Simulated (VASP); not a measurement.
# Be (Fd-3m) in VASP: single point with PBEsol

Aim: the single point of Be with PBEsol.

Program: VASP 6.6.1. These are calculated values, not measurements. Logs are shortened: lines on timing, memory, paths and dates and some standing lists are left out, and cuts for length are marked.

### 1 The cell of the first run

Symmetry: Fd-3m, No. 227, cubic system. The conventional cell has a = 4.871 Å, b = 4.871 Å, c = 4.871 Å, α = 90.00°, β = 90.00°, γ = 90.00°. Within 2.8 Å of Be (site symmetry -43m) lie 4 Be at 2.11 Å.

This isn't the form of Be at room conditions, which is hcp.

### 2 Single point, PBEsol

Input file INCAR:

```
PREC = Accurate
ENCUT = 600
EDIFF = 1E-6
ISMEAR = 0
SIGMA = 0.1
LREAL = False
LASPH = True
NELM = 120
ALGO = Normal
ISIF = 2
LWAVE = False
LCHARG = False
GGA = PS
NBANDS = 9
GGA_COMPAT = False
```

Input file KPOINTS:

```
regular mesh
0
Gamma
  8 8 8
```

Input file POSCAR:

```
Be
1.0
    0.0000000000      2.4354653574      2.4354653574
    2.4354653574      0.0000000000      2.4354653574
    2.4354653574      2.4354653574      0.0000000000
Be
2
Direct
    0.5000000000      0.5000000000      0.5000000000
    0.7500000000      0.7500000000      0.7500000000
```

Potentials or basis: VASP PAW PBE potentials, release 64 (Be).

Run with:

```console
cat potpaw_PBE.64/Be/POTCAR > POTCAR
mpirun -np 1 vasp_std > vasp.out
```

OUTCAR:

```text
PREC = Accurate
   ENCUT = 600
   EDIFF = 1E-6
   ISMEAR = 0
   LREAL = False
   LASPH = True
   NELM = 120
   ISIF = 2
   GGA = PS

 ion  position               nearest neighbor table
   1  0.500  0.500  0.500-   2 2.11   2 2.11   2 2.11   2 2.11
   2  0.750  0.750  0.750-   1 2.11   1 2.11   1 2.11   1 2.11

  LATTYP: Found a face centered cubic cell.
 ALAT       =     4.8709307148

  Lattice vectors:

 A1 = (   0.0000000000,   2.4354653574,   2.4354653574)
 A2 = (   2.4354653574,   0.0000000000,   2.4354653574)
 A3 = (   2.4354653574,   2.4354653574,   0.0000000000)

Analysis of symmetry for initial positions (statically):
=====================================================================
 Subroutine PRICEL returns:
 Original cell was already a primitive cell.

 Routine SETGRP: Setting up the symmetry group for a
 face centered cubic supercell.

 Subroutine GETGRP returns: Found 48 space group operations
 (whereof 24 operations were pure point group operations)
 out of a pool of 48 trial point group operations.

The static configuration has the point symmetry T_d .
 The point group associated with its full space group is O_h .

Analysis of symmetry for dynamics (positions and initial velocities):
=====================================================================
 Subroutine PRICEL returns:
 Original cell was already a primitive cell.

 Routine SETGRP: Setting up the symmetry group for a
 face centered cubic supercell.

 Subroutine GETGRP returns: Found 48 space group operations
 (whereof 24 operations were pure point group operations)
 out of a pool of 48 trial point group operations.

The dynamic configuration has the point symmetry T_d .
 The point group associated with its full space group is O_h .

 Subroutine INISYM returns: Found 48 space group operations
 (whereof 24 operations are pure point group operations),
 and found     1 'primitive' translations

----------------------------------------------------------------------------------------

                                     Primitive cell

  volume of cell :      28.8919

  direct lattice vectors                    reciprocal lattice vectors
     0.000000000  2.435465357  2.435465357    -0.205299574  0.205299574  0.205299574
     2.435465357  0.000000000  2.435465357     0.205299574 -0.205299574  0.205299574
     2.435465357  2.435465357  0.000000000     0.205299574  0.205299574 -0.205299574

  length of vectors
     3.444268139  3.444268139  3.444268139     0.355589293  0.355589293  0.355589293

  position of ions in fractional coordinates (direct lattice)
     0.500000000  0.500000000  0.500000000
     0.750000000  0.750000000  0.750000000

  ion indices of the primitive-cell ions
   primitive index   ion index
                 1           1
                 2           2

----------------------------------------------------------------------------------------

 KPOINTS: regular mesh

Automatic generation of k-mesh.
 Grid dimensions read from file:
 generate k-points for:    8    8    8

 Generating k-lattice:

  Cartesian coordinates                     Fractional coordinates (reciprocal lattice)
    -0.025662447  0.025662447  0.025662447     0.125000000  0.000000000  0.000000000
     0.025662447 -0.025662447  0.025662447     0.000000000  0.125000000  0.000000000
     0.025662447  0.025662447 -0.025662447     0.000000000  0.000000000  0.125000000

  Length of vectors
     0.044448662  0.044448662  0.044448662

  Shift w.r.t. Gamma in fractional coordinates (k-lattice)
     0.000000000  0.000000000  0.000000000

 Subroutine IBZKPT returns following result:
 ===========================================

 Found     29 irreducible k-points:

 Following reciprocal coordinates:
            Coordinates               Weight
  0.000000  0.000000  0.000000      1.000000
  0.125000  0.000000  0.000000      8.000000
  0.250000  0.000000  0.000000      8.000000
  0.375000  0.000000  0.000000      8.000000
  0.500000  0.000000  0.000000      4.000000
  0.125000  0.125000  0.000000      6.000000
[... 16 lines left out ...]
  0.500000  0.250000  0.125000     48.000000
 -0.375000  0.250000  0.125000     24.000000
 [... further k-points ...]
   k-points           NKPTS =     29   k-points in BZ     NKDIM =     29   number of bands    NBANDS=      9
   number of dos      NEDOS =    301   number of ions     NIONS =      2
   total plane-waves  NPLWV =  21952
   dimension x,y,z NGX =    28 NGY =   28 NGZ =   28
   dimension x,y,z NGXF=    56 NGYF=   56 NGZF=   56
   ions per type =               2
   NGX,Y,Z   is equivalent  to a cutoff of  13.51, 13.51, 13.51 a.u.
   NGXF,Y,Z  is equivalent  to a cutoff of  27.03, 27.03, 27.03 a.u.
 SYSTEM =  unknown system
   PREC   = accura    normal or accurate (medium, high low for compatibility)
   ISTART =      0    job   : 0-new  1-cont  2-samecut
   ICHARG =      2    charge: 1-file 2-atom 10-const
   ISPIN  =      1    spin polarized calculation?
   LNONCOLLINEAR =      F non collinear calculations
   LSORBIT =      F    spin-orbit coupling
   LASPH  =      T    aspherical Exc in radial PAW
   ENCUT  =  600.0 eV  44.10 Ry    6.64 a.u.   6.88  6.88  6.88*2*pi/ulx,y,z
   NELM   =    120;   NELMIN=  2; NELMDL= -5     # of ELM steps
   EDIFF  = 0.1E-05   stopping-criterion for ELM
   LREAL  =      F    real-space projection
   EDIFFG = 0.1E-04   stopping-criterion for IOM
   NSW    =      0    number of steps for IOM
   IBRION =     -1    ionic relax: 0-MD 1-quasi-New 2-CG
   NFREE  =      0    steps in history (QN), initial steepest desc. (CG)
   ISIF   =      2    stress and relaxation
   ISYM   =      2    0-nonsym 1-usesym 2-fastsym
   POTIM  = 0.5000    time-step for ionic-motion
   TEBEG  =    0.0;   TEEND  =   0.0 temperature during run
   PSTRESS=    0.0 pullay stress
   NELECT =       4.0000    total number of electrons
   NUPDOWN=      -1.0000    fix difference up-down
   EMIN   =  10.00;   EMAX   =-10.00  energy-range for DOS
   EFERMI =   0.00;   METHOD = LEGACY
   ISMEAR =     0;   SIGMA  =   0.10  broadening in eV -4-tet -1-fermi 0-gaus
   EFERMI_NEDOS =   21; number of points for ismear=-14 and -15
   IALGO  =     38    algorithm
   IMIX   =      4    mixing-type and parameters
     AMIX     =   0.40;   BMIX     =  1.00
     AMIX_MAG =   1.60;   BMIX_MAG =  1.00
  volume/ion in A,a.u.               =      14.45        97.49
  Fermi-wavevector in a.u.,A,eV,Ry     =   0.846908  1.600424  9.758820  0.717253
  Thomas-Fermi vector in A             =   1.962330
   LORBIT       =      0    0 simple, 1 ext, 2 COOP (PROOUT), +10 PAW based schemes
   GGA     = PS    functional components
   LHFCALC =     F    Hartree Fock is set to
   AEXX    =    0.0000 exact exchange contribution
   IVDW    =     0    specifies the selected vdW correction
   LEPSILON=     F    determine dielectric tensor
   LRPA    =     F    only Hartree local field effects (RPA)
 non-spin polarized calculation
 Gauss-broadening in eV      SIGMA  =   0.10
  energy-cutoff  :      600.00
  volume of cell :       28.89
 maximum number of plane-waves:       982
   NGX = 13   NGY = 13   NGZ = 13

 number of electron       4.0000000 magnetization

 Free energy of the ion-electron system (eV)
  ---------------------------------------------------
  ext. energy  EPLUGINS =         0.00000000
  ---------------------------------------------------
  free energy    TOTEN  =        -4.60901305 eV

  energy without entropy =       -4.59915396  energy(sigma->0) =       -4.60408350

 E-fermi :   1.8838     XC(G=0):  -8.6375

 val. band max:        1.8783921082   @ k =  -0.3750   0.5000   0.1250
 cond. band min:       1.9373196346   @ k =  -0.3750   0.2500   0.0000
 fundamental gap:      0.0589275264
 Fermi energy:         1.8837836886

 k-point     1 :       0.0000    0.0000    0.0000
  band No.  band energies     occupation
      1      -5.4986      2.00000
      2       6.7122      0.00000
      3       6.7122      0.00000
      4       6.7122      0.00000
      5       9.2315      0.00000
      6       9.2315      0.00000
      7       9.2315      0.00000
      8      16.0753      0.00000
      9      16.3313      0.00000

 k-point     2 :       0.1250    0.0000    0.0000
  band No.  band energies     occupation
      1      -5.2610      2.00000
      2       5.1142      0.00000
      3       6.2446      0.00000
      4       6.2446      0.00000
      5       9.8406      0.00000
      6       9.8406      0.00000
      7      10.3155      0.00000
      8      15.4952      0.00000
      9      16.6679      0.00000

 k-point     3 :       0.2500    0.0000    0.0000
  band No.  band energies     occupation
      1      -4.5507      2.00000
      2       2.6400      0.00000
      3       5.5566      0.00000
      4       5.5566      0.00000
      5      10.5392      0.00000
      6      10.5392      0.00000
      7      11.4734      0.00000
      8      14.6087      0.00000
      9      16.2620      0.00000

 k-point     4 :       0.3750    0.0000    0.0000
  band No.  band energies     occupation
      1      -3.3756      2.00000
      2       0.2806      2.00000
      3       5.1023      0.00000
      4       5.1023      0.00000
      5      10.5092      0.00000
      6      10.5092      0.00000
      7      12.1617      0.00000
      8      13.9993      0.00000
      9      17.8321      0.00000

 k-point     5 :       0.5000    0.0000    0.0000
  band No.  band energies     occupation
      1      -1.7980      2.00000
      2      -1.7070      2.00000
      3       4.9497      0.00000
      4       4.9497      0.00000
      5      10.3783      0.00000
      6      10.3783      0.00000
      7      12.3985      0.00000
      8      13.7889      0.00000
      9      18.8098      0.00000

 k-point     6 :       0.1250    0.1250    0.0000
  band No.  band energies     occupation
      1      -5.1818      2.00000
      2       5.4545      0.00000
      3       5.4545      0.00000
      4       6.0896      0.00000
      5       8.9608      0.00000
      6      10.8424      0.00000
      7      10.8424      0.00000
      8      13.7565      0.00000
      9      16.9630      0.00000
[... 169 lines left out ...]
 k-point    21 :       0.5000    0.5000    0.0000
  band No.  band energies     occupation
      1      -0.5466      2.00000
      2      -0.5466      2.00000
      3       2.6068      0.00000
      4       2.6068      0.00000
      5       8.0903      0.00000
      6       8.0903      0.00000
      7      17.2881      0.00000
      8      17.2881      0.00000
      9      20.5791      0.00000

 k-point    22 :       0.3750    0.2500    0.1250
  band No.  band energies     occupation
      1      -3.9215      2.00000
      2       2.9035      0.00000
      3       3.0785      0.00000
      4       4.9014      0.00000
      5       9.7765      0.00000
      6      11.1135      0.00000
      7      12.8823      0.00000
      8      13.2837      0.00000
      9      17.3473      0.00000

 k-point    23 :       0.5000    0.2500    0.1250
  band No.  band energies     occupation
      1      -2.7558      2.00000
      2       0.8162      2.00000
      3       2.8376      0.00000
      4       4.0218      0.00000
      5      10.0665      0.00000
      6      11.3347      0.00000
      7      13.4897      0.00000
      8      14.3552      0.00000
      9      17.1469      0.00000

 k-point    24 :      -0.3750    0.2500    0.1250
  band No.  band energies     occupation
      1      -1.2589      2.00000
      2      -1.0480      2.00000
      3       2.9339      0.00000
      4       3.5311      0.00000
      5       9.9309      0.00000
      6      11.5712      0.00000
      7      14.5604      0.00000
      8      15.0992      0.00000
      9      15.6914      0.00000

 [... further k-points ...]
[... 5 lines left out ...]
  --------------------------------------------------------------------------------------
  -------------------------------------------------------------------------------------
  Total        0.0622655      0.0622655      0.0622655     -0.0000000     -0.0000000      0.0000000
  in kB        3.4528859      3.4528859      3.4528859     -0.0000000     -0.0000000      0.0000000
  external PRESSURE =       3.4528859 kB  Pullay stress =       0.0000000 kB

 VOLUME and BASIS-vectors are now :
 -----------------------------------------------------------------------------
  energy-cutoff  :      600.00
  volume of cell :       28.89
      direct lattice vectors                 reciprocal lattice vectors
     0.000000000  2.435465357  2.435465357    -0.205299574  0.205299574  0.205299574
     2.435465357  0.000000000  2.435465357     0.205299574 -0.205299574  0.205299574
     2.435465357  2.435465357  0.000000000     0.205299574  0.205299574 -0.205299574

 POSITION                                       TOTAL-FORCE (eV/Angst)
 -----------------------------------------------------------------------------------
      2.43547      2.43547      2.43547        -0.000000     -0.000000     -0.000000
      3.65320      3.65320      3.65320         0.000000      0.000000      0.000000
 -----------------------------------------------------------------------------------
    total drift:                                0.000000      0.000000     -0.000000

  FREE ENERGIE OF THE ION-ELECTRON SYSTEM (eV)
  ---------------------------------------------------
  free  energy   TOTEN  =        -4.6090130492 eV

  energy  without entropy=       -4.5991539595  energy(sigma->0) =       -4.60408350
```

Wall time 13 s (1 thread of Intel Xeon 8481C, shared host); peak memory 0.15 GiB.

Results:

| Property | Result |
| --- | --- |
| Free energy | -4.6090 eV |
| Pressure | 0.3 GPa |
| Band gap on the k mesh | zero (bands 2 and 3 overlap by 6.36 eV) |

Caveat: the PAW data sets were made with another functional, which shifts forces and pressure a little.

The gap in the log of VASP goes by the Fermi energy; the results here count the filled bands.